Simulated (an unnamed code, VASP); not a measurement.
**TaN: VASP beside the unnamed code**

The input POSCAR:

```
TaN
1.0
    5.1960001500      0.0000000000      0.0000000000
   -2.5980000800      4.4998681300      0.0000000000
    0.0000000000      0.0000000000      2.9109996000
Ta N
3 3
Direct
    0.3333333333      0.6666666667      0.5000000000
    0.6666666667      0.3333333333      0.5000000000
    0.0000000000      0.0000000000      0.0000000000
    0.3928500000      0.0000000000      0.0000000000
    0.6071500000      0.6071500000      0.0000000000
    0.0000000000      0.3928500000      0.0000000000
```

INCAR.step1

```
SYSTEM = TaN
PREC = Accurate
ENCUT = 520
ISMEAR = -1
SIGMA = 0.05
LREAL = .False.
LASPH = .True.
NELM = 60
NBANDS = 33
GGA = PE
ALGO = Normal
EDIFF = 1E-4
LWAVE = .True.
LCHARG = .False.
```

Contents of INCAR.step2:

```
SYSTEM = TaN
PREC = Accurate
ENCUT = 520
EDIFF = 1E-6
ISMEAR = -1
SIGMA = 0.05
LREAL = .False.
LASPH = .True.
NELM = 60
ALGO = Normal
ISIF = 2
LWAVE = .False.
LCHARG = .True.
METAGGA = R2SCAN
LMIXTAU = .True.
LELF = .True.
LVHAR = .True.
NBANDS = 33
ISTART = 1
```

Contents of KPOINTS:

```
Automatic mesh
0
Gamma
  6 6 9
  0 0 0
```

File input.yaml:

```yaml
crystal:
  lattice:
    - [5.19600015, 0.0, 0.0]
    - [-2.59800008, 4.49986813, 0.0]
    - [0.0, 0.0, 2.9109996]
  atoms:
    - { symbol: Ta, position: [0.3333333333, 0.6666666667, 0.5] }
    - { symbol: Ta, position: [0.6666666667, 0.3333333333, 0.5] }
    - { symbol: Ta, position: [0.0, 0.0, 0.0] }
    - { symbol: "N", position: [0.39285, 0.0, 0.0] }
    - { symbol: "N", position: [0.60715, 0.60715, 0.0] }
    - { symbol: "N", position: [0.0, 0.39285, 0.0] }
hamiltonian:
  xc: r2scan
  pseudopotentials: { kind: paw }
kpoints:
  mp_grid: { grid: [6, 6, 9] }
scf:
  occupations: { method: fermi_dirac, width: 0.05 }
  n_extra_bands: 15
output:
  forces: true
  stress: true
  eigenvalues: true
  dos: { projected: true, de: 0.05, nscf_kmesh: { grid: [9, 9, 14] } }
```

Alike in both runs: functional r2SCAN; k mesh 6 × 6 × 9; occupations fermi-dirac, width 0.05 eV; no spin polarisation.

```csv
,VASP,unnamed code
version,VASP 6.6.1,unnamed code
potentials or method,"VASP PAW PBE potentials, release 64 (Ta_pv, N)",unnamed-code PAW
plane-wave cutoff (eV),520,500
valence electrons in the cell,48,54
task,single point,projected density of states
```

VASP gave:

```
gap on the k mesh at the Fermi level (eV)                     : none
pressure (GPa)                                                : 1.9
traceless stress, the component that is largest in VASP (GPa) : -0.38
rms of the force components (eV/Å)                            : 0.010
```

Problem. Estimate the unnamed code's values.

Solution. gap on the k mesh at the Fermi level (eV): none; pressure (GPa): 0.3; traceless stress, the component that is largest in VASP (GPa): -0.26; rms of the force components (eV/Å): 0.013.

VASP's potentials were made for PBE, not for r2SCAN. Atom by atom the forces differ by 0.003 eV/Å (rms over components). A gap of «none» marks a metal or a gap that the smearing closes. With one functional, cell and mesh, what is left measures potentials, basis and numerics. VASP's potentials hold 48 valence electrons a cell and the unnamed code's 54, so a difference there can come from the potentials and not from the codes.

Neither program's run includes spin-orbit coupling.

Cost of the runs:

- unnamed code: 14 s of wall time on 2 threads of an Intel Xeon 6975P-C (Granite Rapids), started by `dft run input.yaml --threads 2 --pin off --max-ram 5632MiB --backend cpu --events-out ev --progress --plain --runs-dir out`.

Each run was timed once on a shared host, so it is rough. A run may also have computed things that aren't shown. The unnamed code was a development build. These times show the scale of the cost.
